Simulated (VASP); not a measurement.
Wanted: the native input for a VASP 6.6.1 run.

```yaml
Task: single point
Functional: PBE
Potentials_or_basis: VASP PAW PBE potentials, release 64 (Rh_pv, O)
Cutoff: 520 eV
k_mesh: 12 × 12 × 12
Occupations: fermi-dirac, width 0.0612256 eV
Spin: no spin polarisation
Dipole_correction: no
Further_INCAR_settings: ALGO = Normal; EDIFF = 1e-06; NBANDS = 25
```

The structure of Rh2O (antifluorite type) lies in POSCAR:

```
Rh2O
1.0
    0.0000000000      2.6884275616      2.6884275616
    2.6884275616      0.0000000000      2.6884275616
    2.6884275616      2.6884275616      0.0000000000
Rh O
2 1
Direct
    0.2500000000      0.2500000000      0.2500000000
    0.7500000000      0.7500000000      0.7500000000
    0.0000000000      0.0000000000      0.0000000000
```

The input as run:

INCAR

```
ALGO = Normal
EDIFF = 1E-6
ENCUT = 520
GGA = PE
ISIF = 2
ISMEAR = -1
LASPH = T
LCHARG = F
LREAL = F
LWAVE = F
NBANDS = 25
NELM = 100
PREC = Accurate
SIGMA = 0.06122561905347299
```

KPOINTS

```
k-points
0
Gamma
  12 12 12
```

Potentials or basis: VASP PAW PBE potentials, release 64 (Rh_pv, O).

Command:

```sh
$ cat potpaw_PBE.64/Rh_pv/POTCAR potpaw_PBE.64/O/POTCAR > POTCAR
$ mpirun -np 1 vasp_std > vasp.out
```

It gave:

```
Pressure               : 0.1 GPa
Band gap on the k mesh : zero (bands 18 and 19 overlap by 0.55 eV)
```

Wall time 62 s on 1 thread of AMD EPYC 9755 128-Core Processor, on a shared host, peak memory 0.16 GiB.
